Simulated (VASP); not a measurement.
# BN (F-43m) in VASP: further runs

Runs on BN. Level: r2SCAN. Tasks: phonons.

Program: VASP 6.6.1. These are calculated values, not measurements. Logs are shortened: lines on timing, memory, paths and dates and some standing lists are left out, and cuts for length are marked.

### Step 1. The cell of the first run

Symmetry: F-43m, No. 216, cubic system. Conventional cell: a = 3.566 Å, b = 3.566 Å, c = 3.566 Å, α = 90.00°, β = 90.00°, γ = 90.00°. Within 2.1 Å of B (site symmetry -43m) lie 4 N at 1.54 Å. N (site symmetry -43m) has 4 B at 1.54 Å within 2.1 Å.

### Step 2. Phonons, r2SCAN

Input file INCAR:

```
  ALGO = Normal
  EDIFF = 1E-8
  ENCUT = 660
  GGA_COMPAT = False
  IBRION = 6
  ISIF = 2
  ISMEAR = 0
  LASPH = True
  LCHARG = True
  LMIXTAU = True
  LREAL = False
  LWAVE = False
  METAGGA = R2SCAN
  NELM = 120
  NFREE = 2
  NSW = 1
  POTIM = 0.015
  PREC = Accurate
  SIGMA = 0.01
```

Input file KPOINTS:

```
k-points
0
Gamma
  10 10 10
```

Input file POSCAR:

```
BN
1.0
    0.0000000000      1.7831699782      1.7831699782
    1.7831699782      0.0000000000      1.7831699782
    1.7831699782      1.7831699782      0.0000000000
B N
1 1
Direct
    0.0000000000      0.0000000000      0.0000000000
    0.2500000000      0.2500000000      0.2500000000
```

Potentials or basis: VASP PAW PBE potentials, release 64 (B, N).

The run is started by

```sh
cat potpaw_PBE.64/B/POTCAR potpaw_PBE.64/N/POTCAR > POTCAR
mpirun -np 1 vasp_std > vasp.out
```

OUTCAR:

```text
EDIFF = 1E-8
   ENCUT = 660
   IBRION = 6
   ISIF = 2
   ISMEAR = 0
   LASPH = True
   LREAL = False
   METAGGA = R2SCAN
   NELM = 120
   NFREE = 2
   NSW = 1
   POTIM = 0.015
   PREC = Accurate

 ion  position               nearest neighbor table
   1  0.000  0.000  0.000-   2 1.54   2 1.54   2 1.54   2 1.54
   2  0.250  0.250  0.250-   1 1.54   1 1.54   1 1.54   1 1.54

  LATTYP: Found a face centered cubic cell.
 ALAT       =     3.5663399564

  Lattice vectors:

 A1 = (   0.0000000000,   1.7831699782,   1.7831699782)
 A2 = (   1.7831699782,   0.0000000000,   1.7831699782)
 A3 = (   1.7831699782,   1.7831699782,   0.0000000000)

Analysis of symmetry for initial positions (statically):
=====================================================================
 Subroutine PRICEL returns:
 Original cell was already a primitive cell.

 Routine SETGRP: Setting up the symmetry group for a
 face centered cubic supercell.

 Subroutine GETGRP returns: Found 24 space group operations
 (whereof 24 operations were pure point group operations)
 out of a pool of 48 trial point group operations.

The static configuration has the point symmetry T_d .

Analysis of symmetry for dynamics (positions and initial velocities):
=====================================================================
 Subroutine PRICEL returns:
 Original cell was already a primitive cell.

 Routine SETGRP: Setting up the symmetry group for a
 face centered cubic supercell.

 Subroutine GETGRP returns: Found 24 space group operations
 (whereof 24 operations were pure point group operations)
 out of a pool of 48 trial point group operations.

The dynamic configuration has the point symmetry T_d .

 Subroutine INISYM returns: Found 24 space group operations
 (whereof 24 operations are pure point group operations),
 and found     1 'primitive' translations

----------------------------------------------------------------------------------------

                                     Primitive cell

  volume of cell :      11.3399

  direct lattice vectors                    reciprocal lattice vectors
     0.000000000  1.783169978  1.783169978    -0.280399517  0.280399517  0.280399517
[... 278 lines left out ...]
--------------------------------------- Ionic step        5  -------------------------------------------

 number of electron       8.0000000 magnetization

 Free energy of the ion-electron system (eV)
  ---------------------------------------------------
  ext. energy  EPLUGINS =         0.00000000
  ---------------------------------------------------
  free energy    TOTEN  =       -19.14854910 eV

  energy without entropy =      -19.14854910  energy(sigma->0) =      -19.14854910

 E-fermi :   7.9733     XC(G=0): -13.8631

 val. band max:        7.8922235520   @ k =   0.0000   0.0000   0.0000
 cond. band min:      12.7726888790   @ k =   0.5000   0.5000   0.0000
 fundamental gap:      4.8804653270
 Fermi energy:         7.9732813773

 k-point     1 :       0.0000    0.0000    0.0000
  band No.  band energies     occupation
      1     -14.0206      2.00000
      2       7.6030      2.00000
      3       7.7525      2.00000
      4       7.8922      2.00000
      5      17.3723      0.00000
      6      17.4725      0.00000
      7      17.5886      0.00000
      8      19.5228      0.00000
[... 243 lines left out ...]
 k-point    24 :       0.4000    0.3000    0.0000
  band No.  band energies     occupation
      1      -9.9859      2.00000
      2       0.4242      2.00000
      3       2.9255      2.00000
      4       3.3424      2.00000
      5      14.5371      0.00000
      6      19.3382      0.00000
      7      24.8729      0.00000
      8      25.0263      0.00000

 [... further k-points ...]

------------------------ aborting loop because EDIFF is reached ----------------------------------------

  FORCE on cell =-STRESS in cart. coord.  units (eV):
  Direction    XX          YY          ZZ          XY          YZ          ZX
  --------------------------------------------------------------------------------------
  -------------------------------------------------------------------------------------
  Total        1.1713633      1.1742911      1.1742911      0.0000000      0.0424238      0.0000000
  in kB      165.4984713    165.9121189    165.9121189      0.0000000      5.9939319      0.0000000
  external PRESSURE =     165.7742364 kB  Pullay stress =       0.0000000 kB
[... 17 lines left out ...]
  FREE ENERGIE OF THE ION-ELECTRON SYSTEM (eV)
  ---------------------------------------------------
  free  energy   TOTEN  =       -19.1485491032 eV

  energy  without entropy=      -19.1485491032  energy(sigma->0) =      -19.14854910

 INTERNAL STRAIN TENSORS FROM DISPLACED ATOMS
 ============================================

 INTERNAL STRAIN TENSOR FOR ION    1 for displacements in x,y,z  (eV/Angst):
          X           Y           Z          XY          YZ          ZX
  --------------------------------------------------------------------------------
  x    -0.00000     0.00000     0.00000     0.00000     2.82889     0.00000
  y     0.00000     0.00000     0.00000     0.00000     0.00000     2.82889
  z     0.00000     0.00000    -0.00000     2.82889     0.00000     0.00000

 INTERNAL STRAIN TENSOR FOR ION    2 for displacements in x,y,z  (eV/Angst):
          X           Y           Z          XY          YZ          ZX
  --------------------------------------------------------------------------------
  x     0.00000    -0.00000    -0.00000     0.00000    -2.82928     0.00000
  y    -0.00000     0.00000    -0.00000     0.00000     0.00000    -2.82928
  z    -0.00000    -0.00000     0.00000    -2.82928     0.00000     0.00000

 Eigenvectors and eigenvalues of the dynamical matrix
 ----------------------------------------------------

   1 f  =   32.726650 THz   205.627607 2PiTHz 1091.643540 cm-1   135.346488 meV
             X         Y         Z           dx          dy          dz
      0.000000  0.000000  0.000000     0.751208   -0.000000    0.000000
      0.891585  0.891585  0.891585    -0.660065    0.000000    0.000000
[... 21 lines left out ...]
   6 f/i=    0.001005 THz     0.006313 2PiTHz    0.033514 cm-1     0.004155 meV
             X         Y         Z           dx          dy          dz
      0.000000  0.000000  0.000000     0.136933    0.542710    0.349859
      0.891585  0.891585  0.891585     0.155840    0.617649    0.398168

 ELASTIC MODULI CONTR FROM IONIC RELAXATION (kBar)
 Direction    XX          YY          ZZ          XY          YZ          ZX
 --------------------------------------------------------------------------------
 XX          -0.0000     -0.0000     -0.0000     -0.0000      0.0000     -0.0000
 YY          -0.0000     -0.0000     -0.0000     -0.0000     -0.0000     -0.0000
 ZZ          -0.0000     -0.0000     -0.0000      0.0000     -0.0000     -0.0000
 XY          -0.0000     -0.0000      0.0000    -42.2992      0.0000      0.0000
 YZ           0.0000     -0.0000     -0.0000      0.0000    -42.2992      0.0000
 ZX          -0.0000     -0.0000     -0.0000      0.0000      0.0000    -42.2992
 --------------------------------------------------------------------------------
```

OSZICAR:

```text
N       E                     dE             d eps       ncg     rms          rms(c)
DAV:   1     0.121244085815E+02    0.12124E+02   -0.62341E+03   760   0.124E+03
DAV:   2    -0.221630472108E+02   -0.34287E+02   -0.32826E+02  1072   0.233E+02
DAV:   3    -0.224353326385E+02   -0.27229E+00   -0.27229E+00   912   0.228E+01
[... 66 lines left out ...]
DAV:   9    -0.191485492010E+02   -0.27171E-06   -0.95701E-08  3448   0.413E-03    0.855E-04
DAV:  10    -0.191485489843E+02    0.21667E-06   -0.90331E-08  2800   0.409E-03    0.177E-04
DAV:  11    -0.191485491136E+02   -0.12925E-06   -0.42295E-08  2736   0.260E-03    0.171E-04
DAV:  12    -0.191485491003E+02    0.13241E-07   -0.51214E-10  1368   0.316E-04    0.720E-05
DAV:  13    -0.191485491032E+02   -0.28908E-08   -0.18300E-10  1368   0.186E-04
   5 F= -.19148549E+02 E0= -.19148549E+02  d E =-.164690E-33
```

stdout:

```text
POSCAR found type information on POSCAR B N
 POSCAR found :  2 types and       2 ions
 scaLAPACK will be used
 -----------------------------------------------------------------------------
|                                                                             |
|                                                                             |
|     You enforced a specific xc type in the INCAR file but a different       |
|     I HOPE YOU KNOW WHAT YOU ARE DOING!                                     |
|                                                                             |
 -----------------------------------------------------------------------------

 LDA part: xc-table for (None), standard interpolation
 POSCAR, INCAR and KPOINTS ok, starting setup
 FFT: planning ... GRIDC
 FFT: planning ... GRID_SOFT
 FFT: planning ... GRID
 WAVECAR not read
 entering main loop
 Found     2 degrees of freedom:
 Finite differences POTIM= 0.01500 DOF=   2
 bond charge predicted
 Finite differences progress:
 bond charge predicted
 Finite differences progress:
 bond charge predicted
 Finite differences progress:
 bond charge predicted
 Finite differences progress:
```

Run time: 6.6 min. Hardware: 1 thread of Intel Xeon (Emerald Rapids), shared host; peak memory 0.17 GiB.

What came out:

```yaml
Highest_phonon_frequency_at_Γ_LO-TO_splitting_left_out: 1092 cm⁻¹
```

Phonon frequencies in cm⁻¹ (negative: imaginary):
| q point | frequencies |
| --- | --- |
| (0.000, 0.000, 0.000) | 0 0 0 1092 1092 1092 |

Caveat: the cell stands under pressure or tension, which shifts response properties; the PAW data sets were made with another functional, which shifts forces and pressure a little.

### Step 3. Phonons, r2SCAN

This run uses another cell than the first one, of 5.91 Å³/atom.

Input file INCAR:

```
PREC = Accurate ; ENCUT = 660
EDIFF = 1E-8 ; ISMEAR = 0
SIGMA = 0.01 ; LREAL = False
LASPH = True ; NELM = 120
ALGO = Normal ; ISIF = 2
LWAVE = False ; LCHARG = False
METAGGA = R2SCAN ; LMIXTAU = True
NBANDS = 11 ; IBRION = 6
NFREE = 2 ; POTIM = 0.015
NSW = 1 ; GGA_COMPAT = False
```

Input file KPOINTS:

```
regular mesh
0
Gamma
  10 10 10
```

Input file POSCAR:

```
BN
1.0
    0.0000000000      1.8076000000      1.8076000000
    1.8076000000      0.0000000000      1.8076000000
    1.8076000000      1.8076000000      0.0000000000
B N
1 1
Direct
    0.0000000000      0.0000000000      0.0000000000
    0.2500000000      0.2500000000      0.2500000000
```

Potentials or basis: VASP PAW PBE potentials, release 64 (B, N).

The run is started by

```sh
cat potpaw_PBE.64/B/POTCAR potpaw_PBE.64/N/POTCAR > POTCAR
mpirun -np 1 vasp_std > vasp.out
```

OUTCAR:

```text
PREC = Accurate
   ENCUT = 660
   EDIFF = 1E-8
   ISMEAR = 0
   LREAL = False
   LASPH = True
   NELM = 120
   ISIF = 2
   METAGGA = R2SCAN
   IBRION = 6
   NFREE = 2
   POTIM = 0.015
   NSW = 1

 ion  position               nearest neighbor table
   1  0.000  0.000  0.000-   2 1.57   2 1.57   2 1.57   2 1.57
   2  0.250  0.250  0.250-   1 1.57   1 1.57   1 1.57   1 1.57

  LATTYP: Found a face centered cubic cell.
 ALAT       =     3.6152000000

  Lattice vectors:

 A1 = (   0.0000000000,   1.8076000000,   1.8076000000)
 A2 = (   1.8076000000,   0.0000000000,   1.8076000000)
 A3 = (   1.8076000000,   1.8076000000,   0.0000000000)

Analysis of symmetry for initial positions (statically):
=====================================================================
 Subroutine PRICEL returns:
 Original cell was already a primitive cell.

 Routine SETGRP: Setting up the symmetry group for a
 face centered cubic supercell.

 Subroutine GETGRP returns: Found 24 space group operations
 (whereof 24 operations were pure point group operations)
 out of a pool of 48 trial point group operations.

The static configuration has the point symmetry T_d .

Analysis of symmetry for dynamics (positions and initial velocities):
=====================================================================
 Subroutine PRICEL returns:
 Original cell was already a primitive cell.

 Routine SETGRP: Setting up the symmetry group for a
 face centered cubic supercell.

 Subroutine GETGRP returns: Found 24 space group operations
 (whereof 24 operations were pure point group operations)
 out of a pool of 48 trial point group operations.
[... 313 lines left out ...]
  band No.  band energies     occupation
      1     -14.0495      2.00000
      2       7.0975      2.00000
      3       7.2416      2.00000
      4       7.3764      2.00000
      5      16.6637      0.00000
      6      16.7610      0.00000
      7      16.8745      0.00000
      8      18.3015      0.00000
      9      33.3675      0.00000
     10      35.9787      0.00000
     11      35.9797      0.00000
[... 309 lines left out ...]
 k-point    24 :       0.4000    0.3000    0.0000
  band No.  band energies     occupation
      1     -10.1661      2.00000
      2       0.0830      2.00000
      3       2.6006      2.00000
      4       3.0103      2.00000
      5      13.9040      0.00000
      6      18.5473      0.00000
      7      23.8083      0.00000
      8      23.9923      0.00000
      9      28.2430      0.00000
     10      35.8892      0.00000
     11      40.2986      0.00000

 [... further k-points ...]

------------------------ aborting loop because EDIFF is reached ----------------------------------------

  FORCE on cell =-STRESS in cart. coord.  units (eV):
  Direction    XX          YY          ZZ          XY          YZ          ZX
  --------------------------------------------------------------------------------------
  -------------------------------------------------------------------------------------
  Total       -0.0411101     -0.0390919     -0.0390919      0.0000000      0.0118408      0.0000000
  in kB       -5.5759879     -5.3022490     -5.3022490      0.0000000      1.6060390      0.0000000
  external PRESSURE =      -5.3934953 kB  Pullay stress =       0.0000000 kB
[... 17 lines left out ...]
  FREE ENERGIE OF THE ION-ELECTRON SYSTEM (eV)
  ---------------------------------------------------
  free  energy   TOTEN  =       -19.1722147485 eV

  energy  without entropy=      -19.1722147485  energy(sigma->0) =      -19.17221475

 INTERNAL STRAIN TENSORS FROM DISPLACED ATOMS
 ============================================

 INTERNAL STRAIN TENSOR FOR ION    1 for displacements in x,y,z  (eV/Angst):
          X           Y           Z          XY          YZ          ZX
  --------------------------------------------------------------------------------
  x     0.00000     0.00000     0.00000     0.00000     0.78971     0.00000
  y     0.00000     0.00000     0.00000     0.00000     0.00000     0.78971
  z     0.00000     0.00000     0.00000     0.78971     0.00000     0.00000

 INTERNAL STRAIN TENSOR FOR ION    2 for displacements in x,y,z  (eV/Angst):
          X           Y           Z          XY          YZ          ZX
  --------------------------------------------------------------------------------
  x     0.00000     0.00000     0.00000     0.00000    -0.78973     0.00000
  y    -0.00000     0.00000    -0.00000     0.00000     0.00000    -0.78973
  z     0.00000     0.00000     0.00000    -0.78973     0.00000     0.00000

 Eigenvectors and eigenvalues of the dynamical matrix
 ----------------------------------------------------

   1 f  =   31.147334 THz   195.704472 2PiTHz 1038.963232 cm-1   128.814965 meV
             X         Y         Z           dx          dy          dz
      0.000000  0.000000  0.000000     0.751163   -0.000000    0.000000
      0.903800  0.903800  0.903800    -0.660117    0.000000    0.000000
[... 21 lines left out ...]
   6 f/i=    0.001201 THz     0.007549 2PiTHz    0.040076 cm-1     0.004969 meV
             X         Y         Z           dx          dy          dz
      0.000000  0.000000  0.000000    -0.198292    0.258562   -0.574092
      0.903800  0.903800  0.903800    -0.225641    0.294223   -0.653272

 ELASTIC MODULI CONTR FROM IONIC RELAXATION (kBar)
 Direction    XX          YY          ZZ          XY          YZ          ZX
 --------------------------------------------------------------------------------
 XX          -0.0000     -0.0000     -0.0000      0.0000     -0.0000     -0.0000
 YY          -0.0000     -0.0000     -0.0000      0.0000      0.0000     -0.0000
 ZZ          -0.0000     -0.0000     -0.0000      0.0000      0.0000     -0.0000
 XY           0.0000      0.0000      0.0000     -3.4931     -0.0000      0.0000
 YZ          -0.0000      0.0000      0.0000     -0.0000     -3.4931      0.0000
 ZX          -0.0000     -0.0000     -0.0000      0.0000      0.0000     -3.4931
 --------------------------------------------------------------------------------
```

Run time: 6.8 min. Hardware: 1 thread of Intel Xeon 8481C, shared host; peak memory 0.19 GiB.

Results:

| Quantity | Value |
| --- | --- |
| Highest phonon frequency at Γ, LO-TO splitting left out | 1039 cm⁻¹ |

Phonon frequencies in cm⁻¹ (negative: imaginary):
```tsv
q point	frequencies
(0.000, 0.000, 0.000)	0 0 0 1039 1039 1039
```

Caveat: the PAW data sets were made with another functional, which shifts forces and pressure a little.
